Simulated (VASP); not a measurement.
# RaS (Fm-3m) in VASP: further runs

The runs below take RaS through single point, with r2SCAN.

All numbers are computed with VASP 6.6.1; they aren't measurements. Logs are shortened: lines on timing, memory, paths and dates and some standing lists are left out, and cuts for length are marked.

## 1. The cell of the first run

It takes space group Fm-3m (No. 225, cubic). Conventional cell: a = 6.622 Å, b = 6.622 Å, c = 6.622 Å, α = 90.00°, β = 90.00°, γ = 90.00°. Ra (site symmetry m-3m) has 6 S at 3.31 Å within 4.4 Å. Within 4.4 Å of S (site symmetry m-3m) lie 6 Ra at 3.31 Å.

## 2. Single point, r2SCAN

Contents of POSCAR:

```
RaS
1.0
    0.0000000000      3.3111703409      3.3111703409
    3.3111703409      0.0000000000      3.3111703409
    3.3111703409      3.3111703409      0.0000000000
Ra S
1 1
Direct
    0.5000000000      0.5000000000      0.5000000000
    0.0000000000      0.0000000000      0.0000000000
```

Contents of INCAR.step1:

```
ALGO = Normal ; EDIFF = 1E-4
ENCUT = 520 ; GGA = PE
ISMEAR = 0 ; LASPH = T
LCHARG = F ; LREAL = F
LWAVE = T ; NBANDS = 15
NELM = 60 ; PREC = Accurate
SIGMA = 0.05
```

Contents of INCAR.step2:

```
ALGO = Normal ; EDIFF = 1E-6
ENCUT = 520 ; ISIF = 2
ISMEAR = 0 ; ISTART = 1
LASPH = T ; LCHARG = F
LMIXTAU = T ; LREAL = F
LWAVE = F ; METAGGA = R2SCAN
NBANDS = 15 ; NELM = 60
PREC = Accurate ; SIGMA = 0.05
```

Contents of KPOINTS:

```
k-points
0
Gamma
  6 6 6
```

Potentials or basis: VASP PAW PBE potentials, release 64 (Ra_sv, S).

The run is started by

```sh
> cat potpaw_PBE.64/Ra_sv/POTCAR potpaw_PBE.64/S/POTCAR > POTCAR
> cp INCAR.step1 INCAR
> mpirun -np 1 vasp_std > vasp.out
> cp INCAR.step2 INCAR
> mpirun -np 1 vasp_std > vasp.out
```

OUTCAR:

```text
EDIFF = 1E-6
   ENCUT = 520
   ISIF = 2
   ISMEAR = 0
   ISTART = 1
   LASPH = T
   LREAL = F
   METAGGA = R2SCAN
   NELM = 60
   PREC = Accurate

 ion  position               nearest neighbor table
   1  0.500  0.500  0.500-
   2  0.000  0.000  0.000-

  LATTYP: Found a face centered cubic cell.
 ALAT       =     6.6223406818

  Lattice vectors:

 A1 = (   0.0000000000,   3.3111703409,   3.3111703409)
 A2 = (   3.3111703409,   0.0000000000,   3.3111703409)
 A3 = (   3.3111703409,   3.3111703409,   0.0000000000)

Analysis of symmetry for initial positions (statically):
=====================================================================
 Subroutine PRICEL returns:
 Original cell was already a primitive cell.

 Routine SETGRP: Setting up the symmetry group for a
 face centered cubic supercell.

 Subroutine GETGRP returns: Found 48 space group operations
 (whereof 48 operations were pure point group operations)
 out of a pool of 48 trial point group operations.

The static configuration has the point symmetry O_h .

Analysis of symmetry for dynamics (positions and initial velocities):
=====================================================================
 Subroutine PRICEL returns:
 Original cell was already a primitive cell.

 Routine SETGRP: Setting up the symmetry group for a
 face centered cubic supercell.

 Subroutine GETGRP returns: Found 48 space group operations
 (whereof 48 operations were pure point group operations)
 out of a pool of 48 trial point group operations.

The dynamic configuration has the point symmetry O_h .

 Subroutine INISYM returns: Found 48 space group operations
 (whereof 48 operations are pure point group operations),
 and found     1 'primitive' translations

----------------------------------------------------------------------------------------

                                     Primitive cell

  volume of cell :      72.6063

  direct lattice vectors                    reciprocal lattice vectors
     0.000000000  3.311170341  3.311170341    -0.151004010  0.151004010  0.151004010
     3.311170341  0.000000000  3.311170341     0.151004010 -0.151004010  0.151004010
     3.311170341  3.311170341  0.000000000     0.151004010  0.151004010 -0.151004010

  length of vectors
     4.682702003  4.682702003  4.682702003     0.261546618  0.261546618  0.261546618

  position of ions in fractional coordinates (direct lattice)
     0.500000000  0.500000000  0.500000000
     0.000000000  0.000000000  0.000000000

  ion indices of the primitive-cell ions
   primitive index   ion index
                 1           1
                 2           2

----------------------------------------------------------------------------------------

 KPOINTS: k-points

Automatic generation of k-mesh.
 Grid dimensions read from file:
 generate k-points for:    6    6    6

 Generating k-lattice:

  Cartesian coordinates                     Fractional coordinates (reciprocal lattice)
    -0.025167335  0.025167335  0.025167335     0.166666667  0.000000000  0.000000000
     0.025167335 -0.025167335  0.025167335     0.000000000  0.166666667  0.000000000
     0.025167335  0.025167335 -0.025167335     0.000000000  0.000000000  0.166666667

  Length of vectors
     0.043591103  0.043591103  0.043591103

  Shift w.r.t. Gamma in fractional coordinates (k-lattice)
     0.000000000  0.000000000  0.000000000

 Subroutine IBZKPT returns following result:
 ===========================================

 Found     16 irreducible k-points:

 Following reciprocal coordinates:
            Coordinates               Weight
  0.000000  0.000000  0.000000      1.000000
  0.166667  0.000000  0.000000      8.000000
  0.333333  0.000000  0.000000      8.000000
  0.500000  0.000000  0.000000      4.000000
  0.166667  0.166667  0.000000      6.000000
  0.333333  0.166667  0.000000     24.000000
[... 8 lines left out ...]
 -0.333333  0.333333  0.166667     24.000000
 -0.333333  0.500000  0.166667     12.000000
   k-points           NKPTS =     16   k-points in BZ     NKDIM =     16   number of bands    NBANDS=     15
   number of dos      NEDOS =    301   number of ions     NIONS =      2
   total plane-waves  NPLWV =  46656
   dimension x,y,z NGX =    36 NGY =   36 NGZ =   36
   dimension x,y,z NGXF=    72 NGYF=   72 NGZF=   72
   ions per type =               1   1
   NGX,Y,Z   is equivalent  to a cutoff of  12.78, 12.78, 12.78 a.u.
   NGXF,Y,Z  is equivalent  to a cutoff of  25.56, 25.56, 25.56 a.u.
 SYSTEM =  unknown system
   PREC   = accura    normal or accurate (medium, high low for compatibility)
   ISTART =      1    job   : 0-new  1-cont  2-samecut
   ICHARG =      0    charge: 1-file 2-atom 10-const
   ISPIN  =      1    spin polarized calculation?
   LNONCOLLINEAR =      F non collinear calculations
   LSORBIT =      F    spin-orbit coupling
   LASPH  =      T    aspherical Exc in radial PAW
   ENCUT  =  520.0 eV  38.22 Ry    6.18 a.u.   8.71  8.71  8.71*2*pi/ulx,y,z
   NELM   =     60;   NELMIN=  2; NELMDL=  0     # of ELM steps
   EDIFF  = 0.1E-05   stopping-criterion for ELM
   LREAL  =      F    real-space projection
   EDIFFG = 0.1E-04   stopping-criterion for IOM
   NSW    =      0    number of steps for IOM
   IBRION =     -1    ionic relax: 0-MD 1-quasi-New 2-CG
   NFREE  =      0    steps in history (QN), initial steepest desc. (CG)
   ISIF   =      2    stress and relaxation
   ISYM   =      2    0-nonsym 1-usesym 2-fastsym
   POTIM  = 0.5000    time-step for ionic-motion
   TEBEG  =    0.0;   TEEND  =   0.0 temperature during run
   PSTRESS=    0.0 pullay stress
   NELECT =      16.0000    total number of electrons
   NUPDOWN=      -1.0000    fix difference up-down
   EMIN   =  10.00;   EMAX   =-10.00  energy-range for DOS
[... 5 lines left out ...]
     AMIX     =   0.40;   BMIX     =  1.00
     AMIX_MAG =   1.60;   BMIX_MAG =  1.00
  volume/ion in A,a.u.               =      36.30       244.99
  Fermi-wavevector in a.u.,A,eV,Ry     =   0.988834  1.868625 13.303672  0.977792
  Thomas-Fermi vector in A             =   2.120389
   LORBIT       =      0    0 simple, 1 ext, 2 COOP (PROOUT), +10 PAW based schemes
   METAGGA = R2SCAN    functional components
   LHFCALC =     F    Hartree Fock is set to
   AEXX    =    0.0000 exact exchange contribution
   IVDW    =     0    specifies the selected vdW correction
   LEPSILON=     F    determine dielectric tensor
   LRPA    =     F    only Hartree local field effects (RPA)
 non-spin polarized calculation
 Gauss-broadening in eV      SIGMA  =   0.05
  energy-cutoff  :      520.00
  volume of cell :       72.61
 maximum number of plane-waves:      1980
   NGX = 17   NGY = 17   NGZ = 17

 number of electron      15.9999998 magnetization

 Free energy of the ion-electron system (eV)
  ---------------------------------------------------
  ext. energy  EPLUGINS =         0.00000000
  ---------------------------------------------------
  free energy    TOTEN  =       -77.00726802 eV

  energy without entropy =      -77.00726802  energy(sigma->0) =      -77.00726802

 E-fermi :   2.0785     XC(G=0):  -9.0048

 val. band max:        1.8663994632   @ k =   0.5000   0.5000   0.0000
 cond. band min:       4.6529404054   @ k =   0.5000   0.5000   0.0000
 fundamental gap:      2.7865409422
 Fermi energy:         2.0784897145

 k-point     1 :       0.0000    0.0000    0.0000
  band No.  band energies     occupation
      1     -26.7791      2.00000
      2      -8.7470      2.00000
      3      -7.9794      2.00000
      4      -7.9794      2.00000
      5      -7.9794      2.00000
      6       1.8586      2.00000
      7       1.8586      2.00000
      8       1.8586      2.00000
      9       5.3227      0.00000
     10       6.5753      0.00000
     11       6.5753      0.00000
     12       6.5753      0.00000
     13       7.8138      0.00000
     14       7.8138      0.00000
     15       9.4475      0.00000

 k-point     2 :       0.1667    0.0000    0.0000
  band No.  band energies     occupation
      1     -26.7727      2.00000
      2      -9.1559      2.00000
      3      -7.9893      2.00000
      4      -7.9893      2.00000
      5      -7.5572      2.00000
      6       1.2659      2.00000
      7       1.6055      2.00000
      8       1.6055      2.00000
      9       6.2323      0.00000
     10       6.5523      0.00000
     11       6.9631      0.00000
     12       6.9631      0.00000
     13       8.5053      0.00000
     14       8.5053      0.00000
     15      10.4846      0.00000

 k-point     3 :       0.3333    0.0000    0.0000
  band No.  band energies     occupation
      1     -26.7596      2.00000
      2      -9.6186      2.00000
      3      -8.0088      2.00000
      4      -8.0088      2.00000
      5      -7.0657      2.00000
      6       0.4424      2.00000
      7       1.1851      2.00000
      8       1.1851      2.00000
      9       6.8344      0.00000
     10       8.0340      0.00000
     11       8.0516      0.00000
     12       8.0516      0.00000
     13      10.1246      0.00000
     14      10.1246      0.00000
     15      11.8427      0.00000
[... 199 lines left out ...]
 k-point    15 :      -0.3333    0.3333    0.1667
  band No.  band energies     occupation
      1     -26.7469      2.00000
      2      -9.4112      2.00000
      3      -8.2990      2.00000
      4      -8.2067      2.00000
      5      -7.3210      2.00000
      6       0.7564      2.00000
      7       1.4357      2.00000
      8       1.5200      2.00000
      9       6.8588      0.00000
     10       6.9467      0.00000
     11       9.4654      0.00000
     12       9.5190      0.00000
     13      10.1914      0.00000
     14      11.0892      0.00000
     15      11.9024      0.00000

 k-point    16 :      -0.3333    0.5000    0.1667
  band No.  band energies     occupation
      1     -26.7450      2.00000
      2      -9.1093      2.00000
      3      -8.4707      2.00000
      4      -8.2980      2.00000
      5      -7.5800      2.00000
      6       1.1137      2.00000
      7       1.6893      2.00000
      8       1.7364      2.00000
      9       5.6341      0.00000
     10       7.9099      0.00000
     11       8.8695      0.00000
     12       9.6352      0.00000
     13      10.7538      0.00000
     14      10.8925      0.00000
     15      11.5192      0.00000

------------------------ aborting loop because EDIFF is reached ----------------------------------------

  FORCE on cell =-STRESS in cart. coord.  units (eV):
  Direction    XX          YY          ZZ          XY          YZ          ZX
  --------------------------------------------------------------------------------------
  -------------------------------------------------------------------------------------
  Total       -0.0121090     -0.0121090     -0.0121090     -0.0000000     -0.0000000      0.0000000
  in kB       -0.2672052     -0.2672052     -0.2672052     -0.0000000     -0.0000000      0.0000000
  external PRESSURE =      -0.2672052 kB  Pullay stress =       0.0000000 kB

 VOLUME and BASIS-vectors are now :
 -----------------------------------------------------------------------------
  energy-cutoff  :      520.00
  volume of cell :       72.61
      direct lattice vectors                 reciprocal lattice vectors
     0.000000000  3.311170341  3.311170341    -0.151004010  0.151004010  0.151004010
     3.311170341  0.000000000  3.311170341     0.151004010 -0.151004010  0.151004010
     3.311170341  3.311170341  0.000000000     0.151004010  0.151004010 -0.151004010

 POSITION                                       TOTAL-FORCE (eV/Angst)
 -----------------------------------------------------------------------------------
      3.31117      3.31117      3.31117         0.000000      0.000000      0.000000
      0.00000      0.00000      0.00000        -0.000000     -0.000000     -0.000000
 -----------------------------------------------------------------------------------
    total drift:                                0.000000      0.000000      0.000000

  FREE ENERGIE OF THE ION-ELECTRON SYSTEM (eV)
  ---------------------------------------------------
  free  energy   TOTEN  =       -77.0072680188 eV

  energy  without entropy=      -77.0072680188  energy(sigma->0) =      -77.00726802
```

Run time: 56 s. Hardware: 1 thread of Intel Xeon Platinum 8559C (Emerald Rapids), shared host; peak memory 0.23 GiB.

What came out:

```
Free energy            : -77.0073 eV
Pressure               : 0.0 GPa
Band gap on the k mesh : 2.79 eV
```

Levels at points of the mesh, in eV from the valence-band top:
```tsv
k point	band 6	band 7	band 8	band 9	band 10	band 11
(0.00, 0.00, 0.00)	-0.01	-0.01	-0.01	3.46	4.71	4.71
(0.50, 0.00, 0.00)	-1.75	-0.86	-0.86	5.93	6.12	7.43
(0.50, 0.50, 0.00)	-0.14	0.00	0.00	2.79	6.34	7.27
```

Caveat: the PAW data sets were made with another functional, which shifts forces and pressure a little; spin-orbit coupling is left out, which moves the levels of the heavy elements.

[end of part 1 of 2]
